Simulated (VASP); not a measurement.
The system is VRu.

```xyz
2
Lattice="2.9900 0.0000 0.0000 0.0000 2.9900 0.0000 0.0000 0.0000 2.9900" Properties=species:S:1:pos:R:3 pbc="T T T"
V     1.4950    1.4950    1.4950
Ru    0.0000    0.0000    0.0000
```

| Quantity | Value |
| --- | --- |
| Program | VASP 6.6.1 |
| Task | relaxation of cell and atoms |
| Functional | LDA |
| Potentials or basis | VASP PAW LDA potentials, release 64 (V_sv, Ru_pv) |
| Cutoff | 600 eV |
| k mesh | 14 × 14 × 14 |
| Occupations | fermi-dirac, width 0.05 eV |
| Spin | collinear spin, ferromagnetic start |
| Starting moments | [1.5, 0.0] μB |

At the start: pressure -10.6 GPa; volume 13.37 Å³/atom.

Question: How do energy, volume and symmetry change on relaxing?

Answer: Over 7 steps the energy falls by 17.6 meV/atom and the volume is 12.85 Å³/atom (-3.9 %); space group Pm-3m (No. 221, to 0.1 Å) before and after; moment 0.00 μB per cell.

Step by step:
| step | energy change (eV) | largest force (eV/Å) | pressure (GPa) | volume (Å³) |
| --- | --- | --- | --- | --- |
| 1 | 0.0000 | 0.0000 | -10.56 | 26.73 |
| 2 | 0.1733 | 0.0000 | 32.48 | 23.46 |
| 3 | -0.0353 | 0.0000 | -0.40 | 25.73 |
| 4 | -0.0353 | 0.0000 | -0.07 | 25.70 |
| 5 | -0.0353 | 0.0000 | 0.17 | 25.68 |
| 6 | -0.0353 | 0.0000 | -0.28 | 25.72 |
| 7 | -0.0353 | 0.0000 | -0.03 | 25.70 |

Final structure:
```cif
data_structure
_symmetry_space_group_name_H-M 'P 1'
_symmetry_Int_Tables_number 1
_cell_length_a 2.9509
_cell_length_b 2.9509
_cell_length_c 2.9509
_cell_angle_alpha 90.000
_cell_angle_beta 90.000
_cell_angle_gamma 90.000
_cell_volume 25.70
loop_
_atom_site_label
_atom_site_type_symbol
_atom_site_fract_x
_atom_site_fract_y
_atom_site_fract_z
_atom_site_occupancy
V1 V 0.50000 0.50000 0.50000 1
Ru1 Ru 0.00000 0.00000 0.00000 1
```

Caveat: the moments typed at the start vanished in this run.

Run time: the LDA cell relaxation behind this (2 atoms in its input) took 9.3 min of wall time on one MPI rank of Intel Xeon 8259CL. Command: `mpirun -np 1 vasp_std > vasp.out`. The host was shared, so the time is rough.
